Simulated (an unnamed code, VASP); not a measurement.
## AlGa3N4 in VASP and in the unnamed code

File POSCAR:

```
AlGa3N4
1.0
    4.4716853600      0.0000000000      0.0000000000
    0.0000000000      4.4716853600      0.0000000000
    0.0000000000      0.0000000000      4.4716853600
Al Ga N
1 3 4
Direct
    0.0000000000      0.0000000000      0.0000000000
    0.5000000000      0.5000000000      0.0055907332
    0.5000000000      0.0000000000      0.5000000000
    0.0000000000      0.5000000000      0.5000000000
    0.7557144200      0.7557144200      0.2442855800
    0.7557144200      0.2442855800      0.7557144200
    0.2442855800      0.7557144200      0.7557144200
    0.2442855800      0.2442855800      0.2442855800
```

The input INCAR.step1:

```
SYSTEM = AlGa3N4
PREC = Accurate
ENCUT = 520
ISMEAR = 0
SIGMA = 0.05
LREAL = .FALSE.
LASPH = .TRUE.
NELM = 80
NBANDS = 41
GGA = PE
ALGO = Normal
EDIFF = 1E-4
LWAVE = .TRUE.
LCHARG = .FALSE.
```

INCAR.step2

```
SYSTEM = AlGa3N4
PREC = Accurate
ENCUT = 520
EDIFF = 1E-6
ISMEAR = 0
SIGMA = 0.05
LREAL = .FALSE.
LASPH = .TRUE.
NELM = 80
ALGO = Normal
ISIF = 2
LWAVE = .FALSE.
LCHARG = .FALSE.
METAGGA = R2SCAN
LMIXTAU = .TRUE.
NBANDS = 41
ISTART = 1
```

Contents of KPOINTS:

```
regular mesh
0
G
  6 6 6
  0 0 0
```

Input for the unnamed code:

```yaml
crystal:
  lattice:
    - [4.47168536, 0.0, 0.0]
    - [0.0, 4.47168536, 0.0]
    - [0.0, 0.0, 4.47168536]
  atoms:
    - { symbol: Al, position: [0.0, 0.0, 0.0] }
    - { symbol: Ga, position: [0.5, 0.5, 0.0055907332] }
    - { symbol: Ga, position: [0.5, 0.0, 0.5] }
    - { symbol: Ga, position: [0.0, 0.5, 0.5] }
    - { symbol: "N", position: [0.75571442, 0.75571442, 0.24428558] }
    - { symbol: "N", position: [0.75571442, 0.24428558, 0.75571442] }
    - { symbol: "N", position: [0.24428558, 0.75571442, 0.75571442] }
    - { symbol: "N", position: [0.24428558, 0.24428558, 0.24428558] }
basis:
  ecutwfc: 500
kpoints:
  mp_grid: { grid: [6, 6, 6] }
hamiltonian:
  xc: r2scan
scf:
  occupations: { method: gaussian, width: 0.05 }
output:
  forces: true
  stress: true
  eigenvalues: true
```

Alike in both runs: task single point; functional r2SCAN; k mesh 6 × 6 × 6; occupations gaussian, width 0.05 eV; no spin polarisation.

```csv
,VASP,unnamed code
version,VASP 6.6.1,unnamed code
potentials or method,"VASP PAW PBE potentials, release 64 (Al, Ga_d, N)","scalar-relativistic, plane waves, PAW"
plane-wave cutoff (eV),520,500
valence electrons in the cell,62,62
```

VASP gave:

| Property | Result |
| --- | --- |
| gap on the k mesh at the Fermi level (eV) | 2.78 |
| least direct gap on the mesh (eV) | 2.78 |
| pressure (GPa) | -0.2 |
| traceless stress, the component that is largest in VASP (GPa) | 0.37 |
| rms of the force components (eV/Å) | 0.111 |

**Question.** Estimate the unnamed code's values.

**Answer.** gap on the k mesh at the Fermi level (eV): 2.78; least direct gap on the mesh (eV): 2.78; pressure (GPa): -0.8; traceless stress, the component that is largest in VASP (GPa): 0.34; rms of the force components (eV/Å): 0.111.

VASP's potentials were made for PBE, not for r2SCAN. Atom by atom the forces differ by 0.033 eV/Å (rms over components). With one functional, cell and mesh, what is left measures potentials, basis and numerics.

Run times:

|  | VASP | unnamed code |
| --- | --- | --- |
| wall time | not given | 21 s |
| run on | 1 core | 2 threads |
| processor | Intel Xeon 6975P-C (Granite Rapids) | Arm Neoverse V2 |
| launch command | `mpirun -np 1 vasp_std > vasp.out` | `dft run input.yaml --threads 2 --pin off --max-ram 5120MiB --backend cpu --events-out ev --progress --plain --runs-dir out` |

Each run was timed once on a host shared with other jobs, which can slow it. A time includes anything else that the run computed. The unnamed code was a development build. These times show the scale of the cost.
